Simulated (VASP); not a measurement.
# HPt2 (I4/mmm) in VASP: a series of runs

Runs on HPt2. Level: PBE. Tasks: single point.

All numbers are computed with VASP 6.6.1; they aren't measurements. Logs are shortened: lines on timing, memory, paths and dates and some standing lists are left out, and cuts for length are marked.

### Step 1. The cell of the first run

It takes space group I4/mmm (No. 139, tetragonal). Conventional cell: a = 3.672 Å, b = 3.672 Å, c = 6.072 Å, α = 90.00°, β = 90.00°, γ = 90.00°. Within 2.3 Å of H (site symmetry 4/mmm) lie 2 Pt at 1.73 Å. Within 2.3 Å of Pt (site symmetry 4mm) lie 1 H at 1.73 Å.

### Step 2. Single point, PBE

Input file INCAR:

```
SYSTEM = HPt2
ALGO     = Normal         ! electronic algorithm
EDIFF    = 1E-6           ! SCF threshold, eV
ENCUT    = 500            ! plane-wave cutoff, eV
GGA      = PE             ! functional
GGA_COMPAT= .False.      
ISIF     = 2              ! what is computed and relaxed
ISMEAR   = 0              ! smearing method
LASPH    = .True.         ! aspherical terms in the spheres
LCHARG   = .False.        ! write CHGCAR
LREAL    = .False.        ! projectors in reciprocal space
LWAVE    = .False.        ! write WAVECAR
NBANDS   = 18             ! bands
NELM     = 120            ! most SCF steps
PREC     = Accurate       ! precision mode
SIGMA    = 0.1            ! smearing width, eV
```

Input file KPOINTS:

```
k-points
0
Gamma
  18 18 18
  0 0 0
```

Input file POSCAR:

```
HPt2
1.0
   -1.8361078597      1.8361078597      3.0359605035
    1.8361078597     -1.8361078597      3.0359605035
    1.8361078597      1.8361078597     -3.0359605035
H Pt
1 2
Direct
    0.0000000000      0.0000000000      0.0000000000
    0.7148693295      0.7148693295      0.0000000000
    0.2851306705      0.2851306705      0.0000000000
```

Potentials or basis: VASP PAW PBE potentials, release 64 (H, Pt).

On the command line:

```console
> cat potpaw_PBE.64/H/POTCAR potpaw_PBE.64/Pt/POTCAR > POTCAR
> mpirun -np 1 vasp_std > vasp.out
```

OUTCAR:

```text
SYSTEM = HPt2
   EDIFF = 1E-6
   ENCUT = 500
   GGA = PE
   ISIF = 2
   ISMEAR = 0
   LASPH = .True.
   LREAL = .False.
   NELM = 120
   PREC = Accurate

 ion  position               nearest neighbor table
   1  0.000  0.000  0.000-   2 1.73   3 1.73
   2  0.715  0.715  0.000-   1 1.73   3 2.61   3 2.63   3 2.63   3 2.63   3 2.63   3 3.46
   3  0.285  0.285  0.000-   1 1.73   2 2.61   2 2.63   2 2.63   2 2.63   2 2.63   2 3.46

  LATTYP: Found a body centered tetragonal cell.
 ALAT       =     3.6722157194
 C/A-ratio  =     1.6534761220

  Lattice vectors:

 A1 = (  -1.8361078597,   1.8361078597,   3.0359605035)
 A2 = (   1.8361078597,  -1.8361078597,   3.0359605035)
 A3 = (   1.8361078597,   1.8361078597,  -3.0359605035)

Analysis of symmetry for initial positions (statically):
=====================================================================
 Subroutine PRICEL returns:
 Original cell was already a primitive cell.

 Routine SETGRP: Setting up the symmetry group for a
 body centered tetragonal supercell.

 Subroutine GETGRP returns: Found 16 space group operations
 (whereof 16 operations were pure point group operations)
 out of a pool of 16 trial point group operations.

The static configuration has the point symmetry D_4h.

Analysis of symmetry for dynamics (positions and initial velocities):
=====================================================================
 Subroutine PRICEL returns:
 Original cell was already a primitive cell.

 Routine SETGRP: Setting up the symmetry group for a
 body centered tetragonal supercell.

 Subroutine GETGRP returns: Found 16 space group operations
 (whereof 16 operations were pure point group operations)
 out of a pool of 16 trial point group operations.

The dynamic configuration has the point symmetry D_4h.

 Subroutine INISYM returns: Found 16 space group operations
 (whereof 16 operations are pure point group operations),
 and found     1 'primitive' translations

----------------------------------------------------------------------------------------

                                     Primitive cell

  volume of cell :      40.9404

  direct lattice vectors                    reciprocal lattice vectors
    -1.836107860  1.836107860  3.035960504     0.000000000  0.272315157  0.164692525
     1.836107860 -1.836107860  3.035960504     0.272315157  0.000000000  0.164692525
     1.836107860  1.836107860 -3.035960504     0.272315157  0.272315157  0.000000000

  length of vectors
     3.994951855  3.994951855  3.994951855     0.318243888  0.318243888  0.385111788

  position of ions in fractional coordinates (direct lattice)
     0.000000000  0.000000000  0.000000000
     0.714869329  0.714869329  0.000000000
     0.285130671  0.285130671  0.000000000

  ion indices of the primitive-cell ions
   primitive index   ion index
                 1           1
                 2           2
                 3           3

----------------------------------------------------------------------------------------

 KPOINTS: k-points

Automatic generation of k-mesh.
 Grid dimensions read from file:
 generate k-points for:   18   18   18

 Generating k-lattice:

  Cartesian coordinates                     Fractional coordinates (reciprocal lattice)
     0.000000000  0.015128620  0.009149585     0.055555556  0.000000000  0.000000000
     0.015128620  0.000000000  0.009149585     0.000000000  0.055555556  0.000000000
     0.015128620  0.015128620  0.000000000     0.000000000  0.000000000  0.055555556

  Length of vectors
     0.017680216  0.017680216  0.021395099

  Shift w.r.t. Gamma in fractional coordinates (k-lattice)
     0.000000000  0.000000000  0.000000000

 Subroutine IBZKPT returns following result:
 ===========================================

 Found    480 irreducible k-points:

 Following reciprocal coordinates:
            Coordinates               Weight
  0.000000  0.000000  0.000000      1.000000
  0.055556 -0.000000  0.000000      8.000000
  0.111111 -0.000000  0.000000      8.000000
  0.166667 -0.000000  0.000000      8.000000
  0.222222 -0.000000  0.000000      8.000000
  0.277778 -0.000000  0.000000      8.000000
[... 16 lines left out ...]
 -0.277778  0.055556  0.000000     16.000000
 -0.222222  0.055556  0.000000     16.000000
 [... further k-points ...]
   k-points           NKPTS =    480   k-points in BZ     NKDIM =    480   number of bands    NBANDS=     18
   number of dos      NEDOS =    301   number of ions     NIONS =      3
   total plane-waves  NPLWV =  27000
   dimension x,y,z NGX =    30 NGY =   30 NGZ =   30
   dimension x,y,z NGXF=    60 NGYF=   60 NGZF=   60
   ions per type =               1   2
   NGX,Y,Z   is equivalent  to a cutoff of  12.48, 12.48, 12.48 a.u.
   NGXF,Y,Z  is equivalent  to a cutoff of  24.97, 24.97, 24.97 a.u.
 SYSTEM =  HPt2
   PREC   = accura    normal or accurate (medium, high low for compatibility)
   ISTART =      0    job   : 0-new  1-cont  2-samecut
   ICHARG =      2    charge: 1-file 2-atom 10-const
   ISPIN  =      1    spin polarized calculation?
   LNONCOLLINEAR =      F non collinear calculations
   LSORBIT =      F    spin-orbit coupling
   LASPH  =      T    aspherical Exc in radial PAW
   ENCUT  =  500.0 eV  36.75 Ry    6.06 a.u.   7.28  7.28  7.28*2*pi/ulx,y,z
   NELM   =    120;   NELMIN=  2; NELMDL= -5     # of ELM steps
   EDIFF  = 0.1E-05   stopping-criterion for ELM
   LREAL  =      F    real-space projection
   EDIFFG = 0.1E-04   stopping-criterion for IOM
   NSW    =      0    number of steps for IOM
   IBRION =     -1    ionic relax: 0-MD 1-quasi-New 2-CG
   NFREE  =      0    steps in history (QN), initial steepest desc. (CG)
   ISIF   =      2    stress and relaxation
   ISYM   =      2    0-nonsym 1-usesym 2-fastsym
   POTIM  = 0.5000    time-step for ionic-motion
   TEBEG  =    0.0;   TEEND  =   0.0 temperature during run
   PSTRESS=    0.0 pullay stress
   NELECT =      21.0000    total number of electrons
   NUPDOWN=      -1.0000    fix difference up-down
   EMIN   =  10.00;   EMAX   =-10.00  energy-range for DOS
   EFERMI =   0.00;   METHOD = LEGACY
   ISMEAR =     0;   SIGMA  =   0.10  broadening in eV -4-tet -1-fermi 0-gaus
   EFERMI_NEDOS =   21; number of points for ismear=-14 and -15
   IALGO  =     38    algorithm
   IMIX   =      4    mixing-type and parameters
     AMIX     =   0.40;   BMIX     =  1.00
     AMIX_MAG =   1.60;   BMIX_MAG =  1.00
  volume/ion in A,a.u.               =      13.65        92.09
  Fermi-wavevector in a.u.,A,eV,Ry     =   1.310480  2.476448 23.366076  1.717358
  Thomas-Fermi vector in A             =   2.441007
   LORBIT       =      0    0 simple, 1 ext, 2 COOP (PROOUT), +10 PAW based schemes
   GGA     = PE    functional components
   LHFCALC =     F    Hartree Fock is set to
   AEXX    =    0.0000 exact exchange contribution
   IVDW    =     0    specifies the selected vdW correction
   LEPSILON=     F    determine dielectric tensor
   LRPA    =     F    only Hartree local field effects (RPA)
 non-spin polarized calculation
 Gauss-broadening in eV      SIGMA  =   0.10
  energy-cutoff  :      500.00
  volume of cell :       40.94
 maximum number of plane-waves:      1053
 NGX is ok and might be reduce to    30

 number of electron      21.0000000 magnetization

 Free energy of the ion-electron system (eV)
  ---------------------------------------------------
  ext. energy  EPLUGINS =         0.00000000
  ---------------------------------------------------
  free energy    TOTEN  =       -14.65485340 eV

  energy without entropy =      -14.64333613  energy(sigma->0) =      -14.64909477

 E-fermi :   7.1082     XC(G=0): -11.8205

 val. band max:        7.1064690577   @ k =   0.1667   0.1111   0.0556
 cond. band min:       7.1095791101   @ k =  -0.2778  -0.4444   0.0556
 fundamental gap:      0.0031100524
 Fermi energy:         7.1082441230

 k-point     1 :       0.0000    0.0000    0.0000
  band No.  band energies     occupation
      1      -1.9755      2.00000
      2       1.3679      2.00000
      3       1.9154      2.00000
      4       2.1953      2.00000
      5       3.0205      2.00000
      6       3.0205      2.00000
[... 10 lines left out ...]
     17      20.3930      0.00000
     18      22.1846      0.00000

 k-point     2 :       0.0556   -0.0000    0.0000
  band No.  band energies     occupation
      1      -1.9228      2.00000
      2       1.3848      2.00000
      3       1.9309      2.00000
      4       2.2241      2.00000
      5       3.0375      2.00000
      6       3.0627      2.00000
[... 10 lines left out ...]
     17      20.8002      0.00000
     18      21.8894      0.00000

 k-point     3 :       0.1111   -0.0000    0.0000
  band No.  band energies     occupation
      1      -1.7661      2.00000
      2       1.4347      2.00000
      3       1.9800      2.00000
      4       2.3082      2.00000
      5       3.0903      2.00000
      6       3.1854      2.00000
[... 10 lines left out ...]
     17      21.4366      0.00000
     18      21.7576      0.00000

 k-point     4 :       0.1667   -0.0000    0.0000
  band No.  band energies     occupation
      1      -1.5111      2.00000
      2       1.5158      2.00000
      3       2.0686      2.00000
      4       2.4419      2.00000
      5       3.1816      2.00000
      6       3.3790      2.00000
[... 10 lines left out ...]
     17      21.3401      0.00000
     18      21.7242      0.00000

 k-point     5 :       0.2222   -0.0000    0.0000
  band No.  band energies     occupation
      1      -1.1681      2.00000
      2       1.6256      2.00000
      3       2.2025      2.00000
      4       2.6165      2.00000
      5       3.3055      2.00000
      6       3.6299      2.00000
[... 10 lines left out ...]
     17      20.9884      0.00000
     18      21.3699      0.00000

 k-point     6 :       0.2778   -0.0000    0.0000
  band No.  band energies     occupation
      1      -0.7553      2.00000
      2       1.7615      2.00000
      3       2.3858      2.00000
      4       2.8213      2.00000
      5       3.4266      2.00000
      6       3.9207      2.00000
[... 10 lines left out ...]
     17      20.6757      0.00000
     18      20.9792      0.00000

 k-point     7 :       0.3333    0.0000   -0.0000
  band No.  band energies     occupation
      1      -0.3033      2.00000
      2       1.9211      2.00000
      3       2.6196      2.00000
      4       3.0386      2.00000
      5       3.4603      2.00000
      6       4.2151      2.00000
[... 10 lines left out ...]
     17      20.4625      0.00000
     18      20.5922      0.00000

 k-point     8 :       0.3889   -0.0000    0.0000
  band No.  band energies     occupation
      1       0.1349      2.00000
      2       2.0976      2.00000
      3       2.9020      2.00000
      4       3.2312      2.00000
      5       3.3614      2.00000
      6       4.3161      2.00000
[... 10 lines left out ...]
     17      20.2342      0.00000
     18      20.3430      0.00000
[... 229 lines left out ...]
     17      20.1184      0.00000
     18      21.1618      0.00000

 k-point    20 :      -0.4444    0.0556    0.0000
  band No.  band energies     occupation
      1       0.3393      2.00000
      2       2.2226      2.00000
      3       3.1570      2.00000
      4       3.3122      2.00000
      5       3.4567      2.00000
      6       4.0657      2.00000
[... 10 lines left out ...]
     17      20.1314      0.00000
     18      21.0758      0.00000

 k-point    21 :      -0.3889    0.0556   -0.0000
  band No.  band energies     occupation
      1      -0.0403      2.00000
      2       2.0468      2.00000
      3       2.9019      2.00000
      4       3.2989      2.00000
      5       3.4457      2.00000
      6       4.2490      2.00000
[... 10 lines left out ...]
     17      20.0044      0.00000
     18      21.1212      0.00000

 k-point    22 :      -0.3333    0.0556    0.0000
  band No.  band energies     occupation
      1      -0.4724      2.00000
      2       1.8754      2.00000
      3       2.6285      2.00000
      4       3.1025      2.00000
      5       3.4356      2.00000
      6       4.1490      2.00000
[... 10 lines left out ...]
     17      19.7981      0.00000
     18      21.3151      0.00000

 k-point    23 :      -0.2778    0.0556    0.0000
  band No.  band energies     occupation
      1      -0.8960      2.00000
      2       1.7263      2.00000
      3       2.3940      2.00000
      4       2.8850      2.00000
      5       3.2987      2.00000
      6       3.9419      2.00000
[... 10 lines left out ...]
     17      19.7888      0.00000
     18      21.5954      0.00000

 k-point    24 :      -0.2222    0.0556    0.0000
  band No.  band energies     occupation
      1      -1.2718      2.00000
      2       1.6011      2.00000
      3       2.2103      2.00000
      4       2.6790      2.00000
      5       3.1415      2.00000
      6       3.6928      2.00000
[... 10 lines left out ...]
     17      20.0890      0.00000
     18      21.8933      0.00000

 [... further k-points ...]

------------------------ aborting loop because EDIFF is reached ----------------------------------------

  FORCE on cell =-STRESS in cart. coord.  units (eV):
  Direction    XX          YY          ZZ          XY          YZ          ZX
  --------------------------------------------------------------------------------------
  -------------------------------------------------------------------------------------
  Total       -0.1044071     -0.1044071      0.0112281      0.0000000      0.0000000      0.0000000
  in kB       -4.0859021     -4.0859021      0.4394045      0.0000000      0.0000000      0.0000000
  external PRESSURE =      -2.5774666 kB  Pullay stress =       0.0000000 kB

 VOLUME and BASIS-vectors are now :
 -----------------------------------------------------------------------------
  energy-cutoff  :      500.00
  volume of cell :       40.94
      direct lattice vectors                 reciprocal lattice vectors
    -1.836107860  1.836107860  3.035960504     0.000000000  0.272315157  0.164692525
     1.836107860 -1.836107860  3.035960504     0.272315157  0.000000000  0.164692525
     1.836107860  1.836107860 -3.035960504     0.272315157  0.272315157  0.000000000

 POSITION                                       TOTAL-FORCE (eV/Angst)
 -----------------------------------------------------------------------------------
      0.00000      0.00000      0.00000        -0.000000     -0.000000      0.000000
      0.00000      0.00000      4.34063        -0.000000     -0.000000     -0.015481
      0.00000      0.00000      1.73129         0.000000      0.000000      0.015481
 -----------------------------------------------------------------------------------
    total drift:                                0.000000     -0.000000      0.000000

  FREE ENERGIE OF THE ION-ELECTRON SYSTEM (eV)
  ---------------------------------------------------
  free  energy   TOTEN  =       -14.6548533966 eV

  energy  without entropy=      -14.6433361346  energy(sigma->0) =      -14.64909477
```

Wall time 5.7 min (1 thread of Intel Xeon (Emerald Rapids), shared host); peak memory 0.41 GiB.

What came out:

```
Free energy            : -14.6549 eV
Pressure               : -0.3 GPa
Largest force          : 0.015 eV/Å
Band gap on the k mesh : zero (an odd number of electrons rules out a gap without spin polarisation)
```

Forces on the atoms (eV/Å):
```
H    0.000  0.000  0.000
Pt   0.000  0.000 -0.015
Pt   0.000  0.000  0.015
```

Stress tensor (GPa, compression positive):
```
-0.41  0.00  0.00
 0.00 -0.41  0.00
 0.00  0.00  0.04
```

Levels at points of the mesh, in eV from the Fermi level:
| k point | band 7 | band 8 | band 9 | band 10 | band 11 | band 12 | band 13 | band 14 | band 15 | band 16 |
| --- | --- | --- | --- | --- | --- | --- | --- | --- | --- | --- |
| (0.00, 0.00, 0.00) | -0.65 | -0.65 | -0.47 | 0.03 | 1.73 | 3.01 | 9.46 | 9.46 | 10.41 | 11.78 |
| (0.50, 0.00, 0.00) | -2.34 | -2.00 | -1.90 | -1.26 | -0.76 | -0.30 | 7.28 | 8.39 | 11.53 | 12.14 |
| (0.50, 0.50, 0.00) | -1.65 | -1.43 | -0.81 | -0.12 | -0.10 | 0.63 | 3.62 | 4.17 | 6.83 | 11.02 |
| (0.50, 0.50, 0.50) | -2.00 | -1.87 | -1.87 | 0.34 | 0.75 | 1.50 | 4.83 | 4.83 | 5.94 | 12.99 |

Caveat: spin-orbit coupling is left out, which moves the levels of the heavy elements.

[end of part 1 of 2]

The gap in the log of VASP goes by the Fermi energy; the results here count the filled bands.